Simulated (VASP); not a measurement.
# Cr (P6_3/mmc) in VASP: further runs

Runs on Cr. Level: PBE. Tasks: single point, relaxation of shape and atoms at fixed volume.

Everything below comes from runs of VASP 6.6.1. Logs are shortened: lines on timing, memory, paths and dates and some standing lists are left out, and cuts for length are marked.

### Step 1. The cell of the first run

It takes space group P6_3/mmc (No. 194, hexagonal). Conventional cell: a = 2.288 Å, b = 2.288 Å, c = 4.000 Å, α = 90.00°, β = 90.00°, γ = 120.00°. Within 3.0 Å of Cr (site symmetry -6m2) lie 12 Cr at 2.29 to 2.40 Å.

### Step 2. Single point, PBE

INCAR reads:

```
PREC = Accurate
ENCUT = 600
EDIFF = 1E-6
ISMEAR = -1
SIGMA = 0.1
LREAL = False
LASPH = True
NELM = 120
ALGO = Normal
ISIF = 2
LWAVE = False
LCHARG = False
GGA = PE
NBANDS = 21
GGA_COMPAT = False
```

KPOINTS reads:

```
Automatic mesh
0
Gamma
  17 17 9
```

POSCAR reads:

```
Cr
1.0
    2.2877056977      0.0000000000      0.0000000000
   -1.1438528488      1.9812112506      0.0000000000
    0.0000000000      0.0000000000      4.0001295577
Cr
2
Direct
    0.3333333333      0.6666666667      0.2500000000
    0.6666666667      0.3333333333      0.7500000000
```

Potentials or basis: VASP PAW PBE potentials, release 64 (Cr_sv).

On the command line:

```sh
cat potpaw_PBE.64/Cr_sv/POTCAR > POTCAR
mpirun -np 1 vasp_std > vasp.out
```

OUTCAR:

```text
PREC = Accurate
   ENCUT = 600
   EDIFF = 1E-6
   ISMEAR = -1
   LREAL = False
   LASPH = True
   NELM = 120
   ISIF = 2
   GGA = PE

 ion  position               nearest neighbor table
   1  0.333  0.667  0.250-   2 2.40   2 2.40   2 2.40   2 2.40   2 2.40   2 2.40
   2  0.667  0.333  0.750-   1 2.40   1 2.40   1 2.40   1 2.40   1 2.40   1 2.40

  LATTYP: Found a hexagonal cell.
 ALAT       =     2.2877056977
 C/A-ratio  =     1.7485332846

  Lattice vectors:

 A1 = (   2.2877056977,   0.0000000000,   0.0000000000)
 A2 = (  -1.1438528488,   1.9812112506,   0.0000000000)
 A3 = (   0.0000000000,   0.0000000000,   4.0001295577)

Analysis of symmetry for initial positions (statically):
=====================================================================
 Subroutine PRICEL returns:
 Original cell was already a primitive cell.

 Routine SETGRP: Setting up the symmetry group for a
 hexagonal supercell.

 Subroutine GETGRP returns: Found 24 space group operations
 (whereof 12 operations were pure point group operations)
 out of a pool of 24 trial point group operations.

The static configuration has the point symmetry D_3d.
 The point group associated with its full space group is D_6h.

Analysis of symmetry for dynamics (positions and initial velocities):
=====================================================================
 Subroutine PRICEL returns:
 Original cell was already a primitive cell.

 Routine SETGRP: Setting up the symmetry group for a
 hexagonal supercell.

 Subroutine GETGRP returns: Found 24 space group operations
 (whereof 12 operations were pure point group operations)
 out of a pool of 24 trial point group operations.

The dynamic configuration has the point symmetry D_3d.
 The point group associated with its full space group is D_6h.

 Subroutine INISYM returns: Found 24 space group operations
 (whereof 12 operations are pure point group operations),
 and found     1 'primitive' translations

----------------------------------------------------------------------------------------

                                     Primitive cell

  volume of cell :      18.1303

  direct lattice vectors                    reciprocal lattice vectors
     2.287705698  0.000000000  0.000000000     0.437119163  0.252370866  0.000000000
    -1.143852849  1.981211251  0.000000000     0.000000000  0.504741733  0.000000000
     0.000000000  0.000000000  4.000129558     0.000000000  0.000000000  0.249991903

  length of vectors
     2.287705698  2.287705698  4.000129558     0.504741733  0.504741733  0.249991903

  position of ions in fractional coordinates (direct lattice)
     0.333333333  0.666666667  0.250000000
     0.666666667  0.333333333  0.750000000

  ion indices of the primitive-cell ions
   primitive index   ion index
                 1           1
                 2           2

----------------------------------------------------------------------------------------

 KPOINTS: Automatic mesh

Automatic generation of k-mesh.
 Grid dimensions read from file:
 generate k-points for:   17   17    9

 Generating k-lattice:

  Cartesian coordinates                     Fractional coordinates (reciprocal lattice)
     0.025712892  0.014845345  0.000000000     0.058823529  0.000000000  0.000000000
     0.000000000  0.029690690  0.000000000     0.000000000  0.058823529  0.000000000
     0.000000000  0.000000000  0.027776878     0.000000000  0.000000000  0.111111111

  Length of vectors
     0.029690690  0.029690690  0.027776878

  Shift w.r.t. Gamma in fractional coordinates (k-lattice)
     0.000000000  0.000000000  0.000000000

 Subroutine IBZKPT returns following result:
 ===========================================

 Found    165 irreducible k-points:

 Following reciprocal coordinates:
            Coordinates               Weight
  0.000000  0.000000  0.000000      1.000000
  0.058824  0.000000  0.000000      6.000000
  0.117647  0.000000  0.000000      6.000000
  0.176471  0.000000  0.000000      6.000000
  0.235294  0.000000  0.000000      6.000000
  0.294118  0.000000  0.000000      6.000000
[... 16 lines left out ...]
  0.411765  0.117647  0.000000     12.000000
  0.176471  0.176471  0.000000      6.000000
 [... further k-points ...]
   k-points           NKPTS =    165   k-points in BZ     NKDIM =    165   number of bands    NBANDS=     21
   number of dos      NEDOS =    301   number of ions     NIONS =      2
   total plane-waves  NPLWV =  10368
   dimension x,y,z NGX =    18 NGY =   18 NGZ =   32
   dimension x,y,z NGXF=    36 NGYF=   36 NGZF=   64
   ions per type =               2
   NGX,Y,Z   is equivalent  to a cutoff of  13.08, 13.08, 13.30 a.u.
   NGXF,Y,Z  is equivalent  to a cutoff of  26.16, 26.16, 26.60 a.u.
 SYSTEM =  unknown system
   PREC   = accura    normal or accurate (medium, high low for compatibility)
   ISTART =      0    job   : 0-new  1-cont  2-samecut
   ICHARG =      2    charge: 1-file 2-atom 10-const
   ISPIN  =      1    spin polarized calculation?
   LNONCOLLINEAR =      F non collinear calculations
   LSORBIT =      F    spin-orbit coupling
   LASPH  =      T    aspherical Exc in radial PAW
   ENCUT  =  600.0 eV  44.10 Ry    6.64 a.u.   4.57  4.57  7.99*2*pi/ulx,y,z
   NELM   =    120;   NELMIN=  2; NELMDL= -5     # of ELM steps
   EDIFF  = 0.1E-05   stopping-criterion for ELM
   LREAL  =      F    real-space projection
   EDIFFG = 0.1E-04   stopping-criterion for IOM
   NSW    =      0    number of steps for IOM
   IBRION =     -1    ionic relax: 0-MD 1-quasi-New 2-CG
   NFREE  =      0    steps in history (QN), initial steepest desc. (CG)
   ISIF   =      2    stress and relaxation
   ISYM   =      2    0-nonsym 1-usesym 2-fastsym
   POTIM  = 0.5000    time-step for ionic-motion
   TEBEG  =    0.0;   TEEND  =   0.0 temperature during run
   PSTRESS=    0.0 pullay stress
   NELECT =      28.0000    total number of electrons
   NUPDOWN=      -1.0000    fix difference up-down
   EMIN   =  10.00;   EMAX   =-10.00  energy-range for DOS
   EFERMI =   0.00;   METHOD = LEGACY
   ISMEAR =    -1;   SIGMA  =   0.10  broadening in eV -4-tet -1-fermi 0-gaus
   EFERMI_NEDOS =   21; number of points for ismear=-14 and -15
   IALGO  =     38    algorithm
   IMIX   =      4    mixing-type and parameters
     AMIX     =   0.40;   BMIX     =  1.00
     AMIX_MAG =   1.60;   BMIX_MAG =  1.00
  volume/ion in A,a.u.               =       9.07        61.17
  Fermi-wavevector in a.u.,A,eV,Ry     =   1.892311  3.575949 48.720297  3.580841
  Thomas-Fermi vector in A             =   2.933257
   LORBIT       =      0    0 simple, 1 ext, 2 COOP (PROOUT), +10 PAW based schemes
   GGA     = PE    functional components
   LHFCALC =     F    Hartree Fock is set to
   AEXX    =    0.0000 exact exchange contribution
   IVDW    =     0    specifies the selected vdW correction
   LEPSILON=     F    determine dielectric tensor
   LRPA    =     F    only Hartree local field effects (RPA)
 non-spin polarized calculation
  energy-cutoff  :      600.00
  volume of cell :       18.13
 maximum number of plane-waves:       619
   NGX =  9   NGY =  9   NGZ = 15

 number of electron      28.0000027 magnetization

 Free energy of the ion-electron system (eV)
  ---------------------------------------------------
  ext. energy  EPLUGINS =         0.00000000
  ---------------------------------------------------
  free energy    TOTEN  =       -16.88389201 eV

  energy without entropy =      -16.80024906  energy(sigma->0) =      -16.84207053

 E-fermi :  18.3941     XC(G=0): -15.1888

 val. band max:       18.3905466065   @ k =   0.1176   0.0000   0.3333
 cond. band min:      18.3993198030   @ k =   0.1176   0.0588   0.3333
 fundamental gap:      0.0087731965
 Fermi energy:        18.3940898257

 k-point     1 :       0.0000    0.0000    0.0000
  band No.  band energies     occupation
      1     -53.3275      2.00000
      2     -52.9391      2.00000
      3     -25.3383      2.00000
      4     -23.6315      2.00000
      5     -23.5355      2.00000
      6     -23.5355      2.00000
[... 13 lines left out ...]
     20      21.5260      0.00000
     21      30.3945      0.00000

 k-point     2 :       0.0588    0.0000    0.0000
  band No.  band energies     occupation
      1     -53.3111      2.00000
      2     -52.9283      2.00000
      3     -25.3161      2.00000
      4     -23.6351      2.00000
      5     -23.5991      2.00000
      6     -23.5531      2.00000
[... 13 lines left out ...]
     20      22.1813      0.00000
     21      30.3817      0.00000

 k-point     3 :       0.1176    0.0000    0.0000
  band No.  band energies     occupation
      1     -53.2636      2.00000
      2     -52.8975      2.00000
      3     -25.2498      2.00000
      4     -23.7796      2.00000
      5     -23.6457      2.00000
      6     -23.6165      2.00000
[... 13 lines left out ...]
     20      23.4526      0.00000
     21      30.3502      0.00000

 k-point     4 :       0.1765    0.0000    0.0000
  band No.  band energies     occupation
      1     -53.1902      2.00000
      2     -52.8513      2.00000
      3     -25.1449      2.00000
      4     -24.0533      2.00000
      5     -23.8828      2.00000
      6     -23.6747      2.00000
[... 13 lines left out ...]
     20      24.8921      0.00000
     21      30.3101      0.00000

 k-point     5 :       0.2353    0.0000    0.0000
  band No.  band energies     occupation
      1     -53.0990      2.00000
      2     -52.7968      2.00000
      3     -25.0103      2.00000
      4     -24.3802      2.00000
      5     -24.1944      2.00000
      6     -23.7595      2.00000
[... 13 lines left out ...]
     20      26.3941      0.00000
     21      30.2709      0.00000
[... 382 lines left out ...]
     20      29.9709      0.00000
     21      30.2853      0.00000

 k-point    22 :       0.3529    0.1176    0.0000
  band No.  band energies     occupation
      1     -52.8074      2.00000
      2     -52.6608      2.00000
      3     -25.1765      2.00000
      4     -24.9415      2.00000
      5     -24.5179      2.00000
      6     -24.1094      2.00000
[... 13 lines left out ...]
     20      29.2805      0.00000
     21      31.3777      0.00000

 k-point    23 :       0.4118    0.1176    0.0000
  band No.  band energies     occupation
      1     -52.7639      2.00000
      2     -52.6512      2.00000
      3     -25.2823      2.00000
      4     -25.0261      2.00000
      5     -24.4262      2.00000
      6     -24.1527      2.00000
[... 13 lines left out ...]
     20      27.9683      0.00000
     21      32.4879      0.00000

 k-point    24 :       0.1765    0.1765    0.0000
  band No.  band energies     occupation
      1     -52.9782      2.00000
      2     -52.7310      2.00000
      3     -24.8226      2.00000
      4     -24.5980      2.00000
      5     -24.5862      2.00000
      6     -23.9162      2.00000
[... 13 lines left out ...]
     20      28.3974      0.00000
     21      30.5306      0.00000

 [... further k-points ...]

------------------------ aborting loop because EDIFF is reached ----------------------------------------

  FORCE on cell =-STRESS in cart. coord.  units (eV):
  Direction    XX          YY          ZZ          XY          YZ          ZX
  --------------------------------------------------------------------------------------
  -------------------------------------------------------------------------------------
  Total       12.1942397     12.1942397     12.1988554      0.0000000      0.0000000      0.0000000
  in kB     1077.6067760   1077.6067761   1078.0146672      0.0000000      0.0000000      0.0000000
  external PRESSURE =    1077.7427398 kB  Pullay stress =       0.0000000 kB

 VOLUME and BASIS-vectors are now :
 -----------------------------------------------------------------------------
  energy-cutoff  :      600.00
  volume of cell :       18.13
      direct lattice vectors                 reciprocal lattice vectors
     2.287705698  0.000000000  0.000000000     0.437119163  0.252370866  0.000000000
    -1.143852849  1.981211251  0.000000000     0.000000000  0.504741733  0.000000000
     0.000000000  0.000000000  4.000129558     0.000000000  0.000000000  0.249991903

 POSITION                                       TOTAL-FORCE (eV/Angst)
 -----------------------------------------------------------------------------------
     -0.00000      1.32081      1.00003        -0.000000      0.000000     -0.000000
      1.14385      0.66040      3.00010         0.000000     -0.000000      0.000000
 -----------------------------------------------------------------------------------
    total drift:                               -0.000000      0.000000     -0.000000

  FREE ENERGIE OF THE ION-ELECTRON SYSTEM (eV)
  ---------------------------------------------------
  free  energy   TOTEN  =       -16.8838920078 eV

  energy  without entropy=      -16.8002490582  energy(sigma->0) =      -16.84207053
```

Run time: 41 s. Hardware: 1 thread of Intel Xeon Platinum 8488C (Sapphire Rapids), shared host; peak memory 0.18 GiB.

Results:

* Free energy: -16.8839 eV
* Pressure: 107.8 GPa
* Band gap on the k mesh: zero (band 14 reaches 19.81 eV, above the bottom of band 15 at 17.81 eV)

Caveat: the run has no spin polarisation. Spin polarisation is off, so any magnetic state and its effect on volume and gap are missing.

### Step 3. Single point, PBE

This run uses another cell than the first one, of 6.20 Å³/atom, 0.684 times its volume.

INCAR reads:

```
SYSTEM = Cr
ALGO     = Normal         ! electronic algorithm
EDIFF    = 1E-6           ! SCF threshold, eV
ENCUT    = 600            ! plane-wave cutoff, eV
GGA      = PE             ! functional
GGA_COMPAT= .False.      
ISIF     = 2              ! what is computed and relaxed
ISMEAR   = -1             ! smearing method
LASPH    = .True.         ! aspherical terms in the spheres
LCHARG   = .False.        ! write CHGCAR
LREAL    = .False.        ! projectors in reciprocal space
LWAVE    = .False.        ! write WAVECAR
NBANDS   = 21             ! bands
NELM     = 120            ! most SCF steps
PREC     = Accurate       ! precision mode
SIGMA    = 0.1            ! smearing width, eV
```

KPOINTS reads:

```
k-points
0
Gamma
  17 17 9
  0 0 0
```

POSCAR reads:

```
Cr
1.0
    2.0763341892      0.0000000000      0.0000000000
   -1.0381670946      1.7981581546      0.0000000000
    0.0000000000      0.0000000000      3.3225353193
Cr
2
Direct
    0.3333333333      0.6666666667      0.2500000000
    0.6666666667      0.3333333333      0.7500000000
```

Potentials or basis: VASP PAW PBE potentials, release 64 (Cr_sv).

On the command line:

```sh
cat potpaw_PBE.64/Cr_sv/POTCAR > POTCAR
mpirun -np 1 vasp_std > vasp.out
```

OUTCAR:

```text
SYSTEM = Cr
   EDIFF = 1E-6
   ENCUT = 600
   GGA = PE
   ISIF = 2
   ISMEAR = -1
   LASPH = .True.
   LREAL = .False.
   NELM = 120
   PREC = Accurate

 ion  position               nearest neighbor table
   1  0.333  0.667  0.250-   2 2.05   2 2.05   2 2.05   2 2.05   2 2.05   2 2.05
   2  0.667  0.333  0.750-   1 2.05   1 2.05   1 2.05   1 2.05   1 2.05   1 2.05

  LATTYP: Found a hexagonal cell.
 ALAT       =     2.0763341892
 C/A-ratio  =     1.6001929442

  Lattice vectors:

 A1 = (   2.0763341892,   0.0000000000,   0.0000000000)
 A2 = (  -1.0381670946,   1.7981581546,   0.0000000000)
 A3 = (   0.0000000000,   0.0000000000,   3.3225353193)

Analysis of symmetry for initial positions (statically):
=====================================================================
 Subroutine PRICEL returns:
 Original cell was already a primitive cell.

 Routine SETGRP: Setting up the symmetry group for a
 hexagonal supercell.

 Subroutine GETGRP returns: Found 24 space group operations
 (whereof 12 operations were pure point group operations)
 out of a pool of 24 trial point group operations.

The static configuration has the point symmetry D_3d.
[... 160 lines left out ...]

  energy without entropy =       -7.09850643  energy(sigma->0) =       -7.12631769

 E-fermi :  27.6500     XC(G=0): -17.7520

 val. band max:       27.6326199329   @ k =   0.1765   0.1765   0.4444
 cond. band min:      27.6514410655   @ k =   0.2941   0.0588   0.0000
 fundamental gap:      0.0188211326
 Fermi energy:        27.6500019150

 k-point     1 :       0.0000    0.0000    0.0000
  band No.  band energies     occupation
      1     -45.4992      2.00000
      2     -43.5634      2.00000
      3     -18.6963      2.00000
      4     -13.8548      2.00000
      5     -13.8548      2.00000
      6     -13.1621      2.00000
[... 565 lines left out ...]
     20      44.3517      0.00000
     21      47.5581      0.00000

 [... further k-points ...]

------------------------ aborting loop because EDIFF is reached ----------------------------------------

  FORCE on cell =-STRESS in cart. coord.  units (eV):
  Direction    XX          YY          ZZ          XY          YZ          ZX
  --------------------------------------------------------------------------------------
  -------------------------------------------------------------------------------------
  Total       40.4936157     40.4936157     40.5157667      0.0000000      0.0000000      0.0000000
  in kB     5230.0084593   5230.0084594   5232.8694035      0.0000000      0.0000000      0.0000000
  external PRESSURE =    5230.9621074 kB  Pullay stress =       0.0000000 kB

 VOLUME and BASIS-vectors are now :
 -----------------------------------------------------------------------------
  energy-cutoff  :      600.00
  volume of cell :       12.40
      direct lattice vectors                 reciprocal lattice vectors
     2.076334189  0.000000000  0.000000000     0.481618039  0.278062304  0.000000000
    -1.038167095  1.798158155  0.000000000     0.000000000  0.556124609  0.000000000
     0.000000000  0.000000000  3.322535319     0.000000000  0.000000000  0.300974980

 POSITION                                       TOTAL-FORCE (eV/Angst)
 -----------------------------------------------------------------------------------
     -0.00000      1.19877      0.83063        -0.000000      0.000000      0.000000
      1.03817      0.59939      2.49190         0.000000     -0.000000      0.000000
 -----------------------------------------------------------------------------------
    total drift:                               -0.000000      0.000000     -0.000000

  FREE ENERGIE OF THE ION-ELECTRON SYSTEM (eV)
  ---------------------------------------------------
  free  energy   TOTEN  =        -7.1541289513 eV

  energy  without entropy=       -7.0985064299  energy(sigma->0) =       -7.12631769
```

Run time: 32 s. Hardware: 1 thread of Intel Xeon Platinum 8559C (Emerald Rapids), shared host; peak memory 0.16 GiB.

Results:

```
Free energy            : -7.1541 eV
Pressure               : 523.1 GPa
Band gap on the k mesh : zero (band 14 reaches 29.43 eV, above the bottom of band 15 at 26.11 eV)
```

Caveat: the run has no spin polarisation.

(Continued in part 2 of 2.)
